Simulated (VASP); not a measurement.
Wanted: the native input for a VASP 6.6.1 run.

* Task: relaxation of cell and atoms
* Functional: r2SCAN
* Potentials or basis: VASP PAW PBE potentials, release 64 (Sn_d)
* Cutoff: 550 eV
* k mesh: 14 × 14 × 14
* Occupations: gaussian, width 0.1 eV
* Spin: no spin polarisation
* Dipole correction: no
* Further INCAR settings: ALGO = Normal; EDIFF = 1e-07; IBRION = 2; EDIFFG = -0.01; NSW = 100; ISIF = 3

Sn:

```
Sn
1.0
    -2.94014    2.94014    1.59930
     2.94014   -2.94014    1.59930
     2.94014    2.94014   -1.59930
Sn
2
Cartesian
  0.0000 2.9401 0.7997
  0.0000 0.0000 0.0000
```

The input as run:

POSCAR

```
Sn
1.0
   -2.9401404553      2.9401404553      1.5993019889
    2.9401404553     -2.9401404553      1.5993019889
    2.9401404553      2.9401404553     -1.5993019889
Sn
2
Direct
    0.7500000000      0.2500000000      0.5000000000
    0.0000000000      0.0000000000      0.0000000000
```

INCAR.step1

```
  PREC = Accurate
  ENCUT = 550
  ISMEAR = 0
  SIGMA = 0.1
  LREAL = False
  LASPH = True
  NELM = 120
  GGA = PE
  ALGO = Normal
  EDIFF = 1E-5
  LWAVE = True
  LCHARG = False
  GGA_COMPAT = False
  IBRION = 2
  ISIF = 3
  EDIFFG = -0.005
  NELMIN = 4
  NSW = 100
  KPAR = 4
```

INCAR.step2

```
  PREC = Accurate
  ENCUT = 550
  EDIFF = 1E-7
  ISMEAR = 0
  SIGMA = 0.1
  LREAL = False
  LASPH = True
  NELM = 120
  ALGO = Normal
  ISIF = 3
  LWAVE = False
  LCHARG = False
  METAGGA = R2SCAN
  LMIXTAU = True
  IBRION = 2
  NSW = 100
  EDIFFG = -0.01
  ISTART = 1
  GGA_COMPAT = False
  NELMIN = 4
  KPAR = 4
```

KPOINTS

```
Automatic mesh
0
Gamma
  14 14 14
```

Potentials or basis: VASP PAW PBE potentials, release 64 (Sn_d).

The run is started by

```sh
$ cat potpaw_PBE.64/Sn_d/POTCAR > POTCAR
$ cp INCAR.step1 INCAR
$ mpirun -np 4 vasp_std > vasp.out
$ cp INCAR.step2 INCAR
$ mpirun -np 4 vasp_std > vasp.out
```

It gave:

```yaml
Relaxed_volume: 27.57 Å³/atom
Relaxed_cell: a = 4.443 Å, b = 4.443 Å, c = 4.443 Å, α = 97.52°, β = 97.52°, γ = 137.58°
Space_group_after_relaxing_to_0.1_Å: I4_1/amd (No. 141)
Energy_gained_by_relaxing: 0.3 meV/atom
Ionic_steps: 5
Pressure_after_relaxing: 0.0 GPa
Band_gap_on_the_k_mesh: zero (bands 14 and 15 overlap by 4.19 eV)
```

Caveat: the PAW data sets were made with another functional, which shifts forces and pressure a little; spin-orbit coupling is left out, which moves the levels of the heavy elements.

Run time: 10 min on 4 MPI ranks on Intel(R) Xeon(R) 6975P-C (Granite Rapids), on a shared host, peak memory 0.4 GiB a rank.
